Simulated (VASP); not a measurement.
Runs of VASP 6.6.1 on GaN. The structure is that of space group Fm-3m (No. 225), or close to it. The cells are those of the table. 

```csv
level,cell,gap on the mesh (eV),pressure (GPa),largest force (eV/Å)
r2SCAN,"a = 2.907 Å, angles 60.0°, 2 atoms",1.68,23.9,-
r2SCAN,"a = 2.957, b = 2.957, c = 2.949 Å, angles 59.5, 61.2, 59.0°, 2 atoms",(d),10.6,0.22
PBEsol,"a = 3.097 Å, angles 60.0°, 2 atoms",none,-19.5,-
r2SCAN,"a = 3.020 Å, angles 60.0°, 2 atoms",0.89,-7.2,(c)
r2SCAN,"a = 2.995, b = 2.995, c = 3.117 Å, angles 61.3, 61.3, 60.0°, 2 atoms",(a),-13.9,-
r2SCAN,"a = 3.129 Å, angles 60.0°, 2 atoms",(b),-24.7,-
```

Alike in all rows: task single point; potentials or basis VASP PAW PBE potentials, release 64 (Ga_d, N); no spin polarisation; k mesh 12 × 12 × 12; cutoff (eV) 520; smearing gaussian 0.02 eV.

Estimate the missing entries.

(a) 0.43; (b) 0.21; (c) 0.09; (d) 1.08.

Caveats: the PAW data sets were made with another functional, which shifts forces and pressure a little.

A k mesh can miss the band edges, and the runs leave out spin-orbit coupling on Ga.

A gap of «none» marks levels without a gap at the run's occupations.

Wall-clock times with 2 atoms in the input: PBEsol single point, 21 s; r2SCAN single point (5 runs), 75 s to 9.8 min each. They ran on one MPI rank of AMD EPYC 9R45 (Zen 5) or Intel Xeon 8259CL. Launch command: `mpirun -np 1 vasp_std > vasp.out`. Each time covers all that its run computed. The hosts were shared, so the times are rough.
